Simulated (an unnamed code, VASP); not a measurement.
**One calculation of Co, two programs**

```
Co
1.0
     0.00000    2.57818    2.57818
     2.57818    0.00000    2.57818
     2.57818    2.57818    0.00000
Co
2
Cartesian
  0.6445 0.6445 0.6445
  4.5118 4.5118 4.5118
```

Alike in both runs: task single point; functional BLYP; k mesh 12 × 12 × 12; occupations fermi-dirac, width 0.05 eV; collinear spin.

|  | VASP | unnamed code |
| --- | --- | --- |
| version | VASP 6.6.1 | unnamed code |
| potentials or method | VASP PAW PBE potentials, release 64 (Co) | plane waves (420 eV) with PAW, scalar-relativistic |
| plane-wave cutoff (eV) | 520 | 420 |
| valence electrons in the cell | 18 | 34 |

```csv
,VASP,unnamed code,unnamed code less VASP
pressure (GPa),-0.2,0.0,+0.26
net moment per atom (μB),1.71,1.72,+0.008
size of the moment on the site where the two differ most (μB),1.71,1.74,+0.031
```

VASP's potentials were made for PBE, not for BLYP. Site moments also hang on the region over which each program counts them. With one functional, cell and mesh, what is left measures potentials, basis and numerics. VASP's potentials hold 18 valence electrons a cell and the unnamed code's 34, so a difference there can come from the potentials and not from the codes.
